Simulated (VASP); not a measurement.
# ZnO (P6_3mc) in VASP: relaxation of cell and atoms with PBE

Aim: the relaxation of cell and atoms of ZnO with PBE.

Everything below comes from runs of VASP 6.6.1. Logs are shortened: lines on timing, memory, paths and dates and some standing lists are left out, and cuts for length are marked.

## 1. The cell of the first run

Symmetry: P6_3mc, No. 186, hexagonal system. Conventional cell: a = 3.383 Å, b = 3.383 Å, c = 5.585 Å, α = 90.00°, β = 90.00°, γ = 120.00°. Within 2.7 Å of Zn (site symmetry 3m) lie 4 O at 2.06 to 2.13 Å. O (site symmetry 3m) has 4 Zn at 2.06 to 2.13 Å within 2.7 Å.

## 2. Relaxation of cell and atoms, PBE

File INCAR:

```
SYSTEM = ZnO
  PREC = Accurate
  ENCUT = 600
  EDIFF = 1E-7
  ISMEAR = 0
  SIGMA = 0.01
  LREAL = .FALSE.
  LASPH = .TRUE.
  NELM = 120
  ALGO = Normal
  ISIF = 3
  LWAVE = .FALSE.
  LCHARG = .FALSE.
  GGA = PE
  IBRION = 2
  NSW = 80
  EDIFFG = -0.01
  GGA_COMPAT = .FALSE.
  NELMIN = 4
```

File KPOINTS:

```
Automatic mesh
0
G
  6 6 4
  0 0 0
```

File POSCAR:

```
ZnO
1.0
    1.6913175081     -2.9294478557      0.0000000000
    1.6913175081      2.9294478557      0.0000000000
    0.0000000000      0.0000000000      5.5845500998
Zn O
2 2
Direct
    0.3333333333      0.6666666667      0.0000000000
    0.6666666667      0.3333333333      0.5000000000
    0.3333333333      0.6666666667      0.3820000000
    0.6666666667      0.3333333333      0.8820000000
```

Potentials or basis: VASP PAW PBE potentials, release 64 (Zn, O).

The run is started by

```sh
$ cat potpaw_PBE.64/Zn/POTCAR potpaw_PBE.64/O/POTCAR > POTCAR
$ mpirun -np 1 vasp_std > vasp.out
```

OUTCAR:

```text
SYSTEM = ZnO
   PREC = Accurate
   ENCUT = 600
   EDIFF = 1E-7
   ISMEAR = 0
   LREAL = .FALSE.
   LASPH = .TRUE.
   NELM = 120
   ISIF = 3
   GGA = PE
   IBRION = 2
   NSW = 80
   EDIFFG = -0.01
   NELMIN = 4

 ion  position               nearest neighbor table
   1  0.333  0.667  0.000-   4 2.06   4 2.06   4 2.06   3 2.13
   2  0.667  0.333  0.500-   3 2.06   3 2.06   3 2.06   4 2.13
   3  0.333  0.667  0.382-   2 2.06   2 2.06   2 2.06   1 2.13
   4  0.667  0.333  0.882-   1 2.06   1 2.06   1 2.06   2 2.13

  LATTYP: Found a hexagonal cell.
 ALAT       =     3.3826350161
 C/A-ratio  =     1.6509466949

  Lattice vectors:

 A1 = (   1.6913175081,  -2.9294478557,   0.0000000000)
 A2 = (   1.6913175081,   2.9294478557,   0.0000000000)
 A3 = (   0.0000000000,   0.0000000000,   5.5845500998)

Analysis of symmetry for initial positions (statically):
=====================================================================
 Subroutine PRICEL returns:
 Original cell was already a primitive cell.

 Routine SETGRP: Setting up the symmetry group for a
 hexagonal supercell.

 Subroutine GETGRP returns: Found 12 space group operations
 (whereof  6 operations were pure point group operations)
 out of a pool of 24 trial point group operations.

The static configuration has the point symmetry C_3v.
 The point group associated with its full space group is C_6v.

Analysis of symmetry for dynamics (positions and initial velocities):
=====================================================================
 Subroutine PRICEL returns:
 Original cell was already a primitive cell.

 Routine SETGRP: Setting up the symmetry group for a
 hexagonal supercell.

 Subroutine GETGRP returns: Found 12 space group operations
 (whereof  6 operations were pure point group operations)
 out of a pool of 24 trial point group operations.

The dynamic configuration has the point symmetry C_3v.
 The point group associated with its full space group is C_6v.

 Subroutine INISYM returns: Found 12 space group operations
 (whereof  6 operations are pure point group operations),
 and found     1 'primitive' translations

----------------------------------------------------------------------------------------

                                     Primitive cell

  volume of cell :      55.3387

  direct lattice vectors                    reciprocal lattice vectors
     1.691317508 -2.929447856  0.000000000     0.295627520 -0.170680628  0.000000000
     1.691317508  2.929447856  0.000000000     0.295627520  0.170680628  0.000000000
     0.000000000  0.000000000  5.584550100     0.000000000  0.000000000  0.179065454

  length of vectors
     3.382635016  3.382635016  5.584550100     0.341361256  0.341361256  0.179065454

  position of ions in fractional coordinates (direct lattice)
     0.333333333  0.666666667  0.000000000
     0.666666667  0.333333333  0.500000000
     0.333333333  0.666666667  0.382000000
     0.666666667  0.333333333  0.882000000

  ion indices of the primitive-cell ions
   primitive index   ion index
                 1           1
                 2           2
                 3           3
                 4           4

----------------------------------------------------------------------------------------

 KPOINTS: Automatic mesh

Automatic generation of k-mesh.
 Grid dimensions read from file:
 generate k-points for:    6    6    4

 Generating k-lattice:

  Cartesian coordinates                     Fractional coordinates (reciprocal lattice)
     0.049271253 -0.028446771  0.000000000     0.166666667 -0.000000000  0.000000000
     0.049271253  0.028446771  0.000000000    -0.000000000  0.166666667  0.000000000
     0.000000000  0.000000000  0.044766364     0.000000000  0.000000000  0.250000000

  Length of vectors
     0.056893543  0.056893543  0.044766364

  Shift w.r.t. Gamma in fractional coordinates (k-lattice)
     0.000000000  0.000000000  0.000000000

 Subroutine IBZKPT returns following result:
 ===========================================

 Found     21 irreducible k-points:

 Following reciprocal coordinates:
            Coordinates               Weight
  0.000000  0.000000  0.000000      1.000000
  0.166667 -0.000000  0.000000      6.000000
  0.333333 -0.000000  0.000000      6.000000
  0.500000  0.000000  0.000000      3.000000
  0.166667  0.166667  0.000000      6.000000
  0.333333  0.166667  0.000000     12.000000
[... 13 lines left out ...]
  0.333333  0.166667  0.500000     12.000000
  0.333333  0.333333  0.500000      2.000000
   k-points           NKPTS =     21   k-points in BZ     NKDIM =     21   number of bands    NBANDS=     22
   number of dos      NEDOS =    301   number of ions     NIONS =      4
   total plane-waves  NPLWV =  37632
   dimension x,y,z NGX =    28 NGY =   28 NGZ =   48
   dimension x,y,z NGXF=    56 NGYF=   56 NGZF=   96
   ions per type =               2   2
   NGX,Y,Z   is equivalent  to a cutoff of  13.76, 13.76, 14.29 a.u.
   NGXF,Y,Z  is equivalent  to a cutoff of  27.52, 27.52, 28.58 a.u.
 SYSTEM =  ZnO
   PREC   = accura    normal or accurate (medium, high low for compatibility)
   ISTART =      0    job   : 0-new  1-cont  2-samecut
   ICHARG =      2    charge: 1-file 2-atom 10-const
   ISPIN  =      1    spin polarized calculation?
   LNONCOLLINEAR =      F non collinear calculations
   LSORBIT =      F    spin-orbit coupling
   LASPH  =      T    aspherical Exc in radial PAW
   ENCUT  =  600.0 eV  44.10 Ry    6.64 a.u.   6.76  6.76 11.15*2*pi/ulx,y,z
   NELM   =    120;   NELMIN=  4; NELMDL= -5     # of ELM steps
   EDIFF  = 0.1E-06   stopping-criterion for ELM
   LREAL  =      F    real-space projection
   EDIFFG = -.1E-01   stopping-criterion for IOM
   NSW    =     80    number of steps for IOM
   IBRION =      2    ionic relax: 0-MD 1-quasi-New 2-CG
   NFREE  =      1    steps in history (QN), initial steepest desc. (CG)
   ISIF   =      3    stress and relaxation
   ISYM   =      2    0-nonsym 1-usesym 2-fastsym
   POTIM  = 0.5000    time-step for ionic-motion
   TEBEG  =    0.0;   TEEND  =   0.0 temperature during run
   PSTRESS=    0.0 pullay stress
   NELECT =      36.0000    total number of electrons
   NUPDOWN=      -1.0000    fix difference up-down
   EMIN   =  10.00;   EMAX   =-10.00  energy-range for DOS
   EFERMI =   0.00;   METHOD = LEGACY
   ISMEAR =     0;   SIGMA  =   0.01  broadening in eV -4-tet -1-fermi 0-gaus
   EFERMI_NEDOS =   21; number of points for ismear=-14 and -15
   IALGO  =     38    algorithm
   IMIX   =      4    mixing-type and parameters
     AMIX     =   0.40;   BMIX     =  1.00
     AMIX_MAG =   1.60;   BMIX_MAG =  1.00
  volume/ion in A,a.u.               =      13.83        93.36
  Fermi-wavevector in a.u.,A,eV,Ry     =   1.418511  2.680597 27.377272  2.012173
  Thomas-Fermi vector in A             =   2.539629
   LORBIT       =      0    0 simple, 1 ext, 2 COOP (PROOUT), +10 PAW based schemes
   GGA     = PE    functional components
   LHFCALC =     F    Hartree Fock is set to
   AEXX    =    0.0000 exact exchange contribution
   IVDW    =     0    specifies the selected vdW correction
   LEPSILON=     F    determine dielectric tensor
   LRPA    =     F    only Hartree local field effects (RPA)
 conjugate gradient relaxation of ions
 non-spin polarized calculation
 Gauss-broadening in eV      SIGMA  =   0.01
  energy-cutoff  :      600.00
  volume of cell :       55.34
 maximum number of plane-waves:      1866
 NGX is ok and might be reduce to    28

--------------------------------------- Ionic step        1  -------------------------------------------

 number of electron      36.0000001 magnetization

 Free energy of the ion-electron system (eV)
  ---------------------------------------------------
  ext. energy  EPLUGINS =         0.00000000
  ---------------------------------------------------
  free energy    TOTEN  =       -17.64248611 eV

  energy without entropy =      -17.64248611  energy(sigma->0) =      -17.64248611

------------------------ aborting loop because EDIFF is reached ----------------------------------------

  FORCE on cell =-STRESS in cart. coord.  units (eV):
  Direction    XX          YY          ZZ          XY          YZ          ZX
  --------------------------------------------------------------------------------------
  -------------------------------------------------------------------------------------
  Total       -3.4416278     -3.4416278     -4.4789655      0.0000000     -0.0000000      0.0000000
  in kB      -99.6426746    -99.6426746   -129.6758778      0.0000000     -0.0000000      0.0000000
  external PRESSURE =    -109.6537423 kB  Pullay stress =       0.0000000 kB

 VOLUME and BASIS-vectors are now :
 -----------------------------------------------------------------------------
  energy-cutoff  :      600.00
  volume of cell :       55.34
      direct lattice vectors                 reciprocal lattice vectors
     1.691317508 -2.929447856  0.000000000     0.295627520 -0.170680628  0.000000000
     1.691317508  2.929447856  0.000000000     0.295627520  0.170680628  0.000000000
     0.000000000  0.000000000  5.584550100     0.000000000  0.000000000  0.179065454

 POSITION                                       TOTAL-FORCE (eV/Angst)
 -----------------------------------------------------------------------------------
      1.69132      0.97648      0.00000        -0.000000     -0.000000      0.091637
      1.69132     -0.97648      2.79228         0.000000      0.000000      0.091637
      1.69132      0.97648      2.13330        -0.000000      0.000000     -0.091637
      1.69132     -0.97648      4.92557        -0.000000      0.000000     -0.091637
 -----------------------------------------------------------------------------------
    total drift:                               -0.000000      0.000000      0.000283

  FREE ENERGIE OF THE ION-ELECTRON SYSTEM (eV)
  ---------------------------------------------------
  free  energy   TOTEN  =       -17.6424861064 eV
[... 169 lines left out ...]
 VOLUME and BASIS-vectors are now :
 -----------------------------------------------------------------------------
  energy-cutoff  :      600.00
  volume of cell :       49.59
      direct lattice vectors                 reciprocal lattice vectors
     1.642310440 -2.844565124 -0.000000000     0.304449139 -0.175773793  0.000000000
     1.642310440  2.844565124  0.000000000     0.304449139  0.175773793  0.000000000
    -0.000000000 -0.000000000  5.307681713     0.000000000 -0.000000000  0.188406173

 POSITION                                       TOTAL-FORCE (eV/Angst)
 -----------------------------------------------------------------------------------
      1.64231      0.94819      0.00899         0.000000      0.000000     -0.005579
      1.64231     -0.94819      2.66283         0.000000      0.000000     -0.005579
      1.64231      0.94819      2.01855        -0.000000     -0.000000      0.005579
      1.64231     -0.94819      4.67239        -0.000000     -0.000000      0.005579
 -----------------------------------------------------------------------------------
    total drift:                                0.000001      0.000000     -0.000988

  FREE ENERGIE OF THE ION-ELECTRON SYSTEM (eV)
  ---------------------------------------------------
  free  energy   TOTEN  =       -17.8746564463 eV

  energy  without entropy=      -17.8746564463  energy(sigma->0) =      -17.87465645

--------------------------------------- Ionic step        7  -------------------------------------------

 number of electron      36.0000011 magnetization

 Free energy of the ion-electron system (eV)
  ---------------------------------------------------
  ext. energy  EPLUGINS =         0.00000000
  ---------------------------------------------------
  free energy    TOTEN  =       -17.87466539 eV

  energy without entropy =      -17.87466539  energy(sigma->0) =      -17.87466539

 E-fermi :   0.9175     XC(G=0): -10.6971

 val. band max:        0.8509590705   @ k =   0.0000   0.0000   0.0000
 cond. band min:       1.5697212905   @ k =   0.0000   0.0000   0.0000
 fundamental gap:      0.7187622199
 Fermi energy:         0.9175378961

 k-point     1 :       0.0000    0.0000    0.0000
  band No.  band energies     occupation
      1     -16.9272      2.00000
      2     -16.2688      2.00000
      3      -4.6629      2.00000
      4      -4.6629      2.00000
      5      -4.6307      2.00000
      6      -4.5005      2.00000
[... 14 lines left out ...]
     21       8.8965      0.00000
     22      13.5636      0.00000

 k-point     2 :       0.1667   -0.0000    0.0000
  band No.  band energies     occupation
      1     -16.7920      2.00000
      2     -16.2102      2.00000
      3      -4.7921      2.00000
      4      -4.5872      2.00000
      5      -4.5680      2.00000
      6      -4.4812      2.00000
[... 502 lines left out ...]
 VOLUME and BASIS-vectors are now :
 -----------------------------------------------------------------------------
  energy-cutoff  :      600.00
  volume of cell :       49.56
      direct lattice vectors                 reciprocal lattice vectors
     1.641904283 -2.843861640 -0.000000000     0.304524451 -0.175817274  0.000000000
     1.641904283  2.843861640  0.000000000     0.304524451  0.175817274  0.000000000
    -0.000000000 -0.000000000  5.306732949     0.000000000 -0.000000000  0.188439857

 POSITION                                       TOTAL-FORCE (eV/Angst)
 -----------------------------------------------------------------------------------
      1.64190      0.94795      0.00907         0.000000      0.000000     -0.005907
      1.64190     -0.94795      2.66244         0.000000      0.000000     -0.005907
      1.64190      0.94795      2.01810        -0.000000     -0.000000      0.005907
      1.64190     -0.94795      4.67147        -0.000000     -0.000000      0.005907
 -----------------------------------------------------------------------------------
    total drift:                                0.000001      0.000000     -0.000861

  FREE ENERGIE OF THE ION-ELECTRON SYSTEM (eV)
  ---------------------------------------------------
  free  energy   TOTEN  =       -17.8746653907 eV

  energy  without entropy=      -17.8746653907  energy(sigma->0) =      -17.87466539

 reached required accuracy - stopping structural energy minimisation
```

It took 2.9 min on 1 thread of Intel Xeon 8481C, shared host; peak memory 0.21 GiB.

Results:

| Quantity | Value |
| --- | --- |
| Free energy | -17.8747 eV |
| Relaxed volume | 12.39 Å³/atom |
| Relaxed cell | a = 3.284 Å, b = 3.284 Å, c = 5.307 Å, α = 90.00°, β = 90.00°, γ = 120.00° |
| Space group after relaxing (to 0.1 Å) | P6_3mc (No. 186) |
| Energy gained by relaxing | 58.0 meV/atom |
| Ionic steps | 7 |
| Pressure after relaxing | 0.0 GPa |
| Largest force after relaxing | 0.006 eV/Å |
| Band gap on the k mesh | 0.72 eV |

Forces in eV/Å, atoms in the order of the input:
```
Zn   0.000  0.000 -0.006
Zn   0.000  0.000 -0.006
O    0.000  0.000  0.006
O    0.000  0.000  0.006
```

The path:
| step | energy change (eV) | largest force (eV/Å) | pressure (GPa) | volume (Å³) |
| --- | --- | --- | --- | --- |
| 1 | 0.0000 | 0.0916 | -10.97 | 55.34 |
| 2 | -0.2102 | 0.1265 | 4.19 | 48.09 |
| 3 | -0.2270 | 0.1343 | 0.26 | 49.48 |
| 4 | -0.2321 | 0.0143 | 0.20 | 49.47 |
| 5 | -0.2321 | 0.0069 | 0.23 | 49.47 |
| 6 | -0.2322 | 0.0056 | -0.09 | 49.59 |
| 7 | -0.2322 | 0.0059 | -0.01 | 49.56 |

Final structure:
```
Zn O
1.0
     1.64190   -2.84386    0.00000
     1.64190    2.84386    0.00000
     0.00000    0.00000    5.30673
Zn O
2 2
Direct
  0.33333 0.66667 0.00171
  0.66667 0.33333 0.50171
  0.33333 0.66667 0.38029
  0.66667 0.33333 0.88029
```

Caveat: semilocal functionals underestimate gaps, and a narrow one can read as zero.
